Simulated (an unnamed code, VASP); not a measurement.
Two plane-wave programs on Hf3ZrTe8

```
Zr Hf Te
1.0
     7.94904    0.00000    0.00000
    -3.97452    6.88407    0.00000
     0.00000    0.00000    7.16906
Zr Hf Te
1 3 8
Direct
  0.00000 0.00000 0.00000
  0.00000 0.50000 0.00000
  0.50000 0.00000 0.00000
  0.50000 0.50000 0.00000
  0.33542 0.16771 0.75149
  0.33333 0.66667 0.75260
  0.83229 0.16771 0.75149
  0.83229 0.66458 0.75149
  0.16771 0.33542 0.24851
  0.16771 0.83229 0.24851
  0.66667 0.33333 0.24740
  0.66458 0.83229 0.24851
```

Alike in both runs: functional PBE; k mesh 6 × 6 × 6; occupations gaussian, width 0.1 eV; no spin polarisation.

The unnamed code relaxed the structure, and its values are those at the end. VASP's run is a single point on that final structure, the one shown.

|  | VASP | unnamed code |
| --- | --- | --- |
| version | VASP 6.6.1 | unnamed code |
| potentials or method | VASP PAW PBE potentials, release 64 (Zr_sv, Hf_pv, Te), cutoff 520 eV | scalar-relativistic, plane waves, PAW |
| valence electrons in the cell | 90 | 218 |

The unnamed code gave:

```
gap on the k mesh at the Fermi level (eV) : none
pressure (GPa)                            : 0.0
rms of the force components (eV/Å)        : 0.002
```

Problem. Estimate VASP's values.

Solution. gap on the k mesh at the Fermi level (eV): none; pressure (GPa): -0.1; rms of the force components (eV/Å): 0.008.

A gap of «none» marks a metal or a gap that the smearing closes. VASP's potentials hold 90 valence electrons a cell and the unnamed code's 218, so a difference there can come from the potentials and not from the codes.

Neither program's run includes spin-orbit coupling.

Time and hardware:

- unnamed code: 13 min of wall time on 1 thread of an Intel Xeon at 2.7 GHz, started by `dft run input.yaml --threads 1 --pin off --max-ram 2560MiB --backend cpu --events-out ev --progress --plain --runs-dir out`.

Each time is that of a single run on a shared host, so it is rough. The unnamed code's time covers its whole relaxation, of 5 steps. The unnamed code was a development build.
